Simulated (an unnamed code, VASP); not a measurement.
# ZnSnP2: VASP beside the unnamed code

Contents of INCAR:

```
SYSTEM = ZnSnP2
PREC = Accurate ; ENCUT = 500
EDIFF = 1E-6 ; ISMEAR = -1
SIGMA = 0.02 ; LREAL = .FALSE.
LASPH = .TRUE. ; NELM = 120
ALGO = Normal ; ISIF = 2
LWAVE = .FALSE. ; LCHARG = .FALSE.
GGA = PE ; NBANDS = 26
GGA_COMPAT = .FALSE.
```

Contents of KPOINTS:

```
Automatic mesh
0
G
  6 6 4
  0 0 0
```

File POSCAR:

```
ZnSnP2
1.0
    4.0052248108      0.0861123334      0.0000000000
    0.0861123334      4.0052248108      0.0000000000
    0.0000000000      0.0000000000      5.6299616826
Zn Sn P
1 1 2
Direct
    0.0000000000      0.0000000000      0.0000000000
    0.5000000000      0.5000000000      0.5000000000
    0.0000000000      0.5000000000      0.2269203651
    0.5000000000      0.0000000000      0.7730796349
```

Input for the unnamed code:

```yaml
crystal:
  lattice:
    - [4.0052248108, 0.0861123334, 0.0]
    - [0.0861123334, 4.0052248108, 0.0]
    - [0.0, 0.0, 5.6299616826]
  atoms:
    - { symbol: Zn, position: [0.0, 0.0, 0.0] }
    - { symbol: Sn, position: [0.5, 0.5, 0.5] }
    - { symbol: P, position: [0.0, 0.5, 0.2269203651] }
    - { symbol: P, position: [0.5, 0.0, 0.7730796349] }
kpoints:
  mp_grid: { grid: [6, 6, 4] }
  band_path:
    path:
      - [0.0, 0.0, 0.0]
      - [0.0, 0.5, 0.0]
      - [0.5, 0.5, 0.0]
      - [0.0, 0.0, 0.5]
      - [0.0, 0.5, 0.5]
      - [0.5, 0.5, 0.5]
    npoints: 1
hamiltonian:
  xc: pbe
scf:
  occupations: { method: fermi_dirac, width: 0.02 }
  n_extra_bands: 5
output:
  forces: true
  stress: true
  eigenvalues: true
```

Change from the starting cell: shear_xy strain +4.3%.

Alike in both runs: task single point; functional PBE; k mesh 6 × 6 × 4; occupations fermi-dirac, width 0.02 eV; no spin polarisation.

|  | VASP | unnamed code |
| --- | --- | --- |
| version | VASP 6.6.1 | unnamed code |
| potentials or method | VASP PAW PBE potentials, release 64 (Zn, Sn_d, P) | plane waves, PAW |
| plane-wave cutoff (eV) | 500 | 420 |
| valence electrons in the cell | 36 | 36 |

The unnamed code gave:

- pressure (GPa): 2.0
- traceless stress, the component that is largest in VASP (GPa): -1.14
- rms of the force components (eV/Å): 0.040

Question: Estimate VASP's values.

Answer: Pressure (GPa): 2.0; traceless stress, the component that is largest in VASP (GPa): -1.14; rms of the force components (eV/Å): 0.029.

Atom by atom the forces differ by 0.011 eV/Å (rms over components).

Cost of the runs:

- unnamed code: 3.2 s of wall time on 4 threads of an Arm Neoverse V1, started by `dft run input.yaml --threads 4 --pin off --max-ram 5529MiB --backend cpu --events-out ev --progress --plain --runs-dir out`.

Each time is that of a single run on a shared host, so it is rough. A run may also have computed things that aren't shown. The unnamed code was a development build.
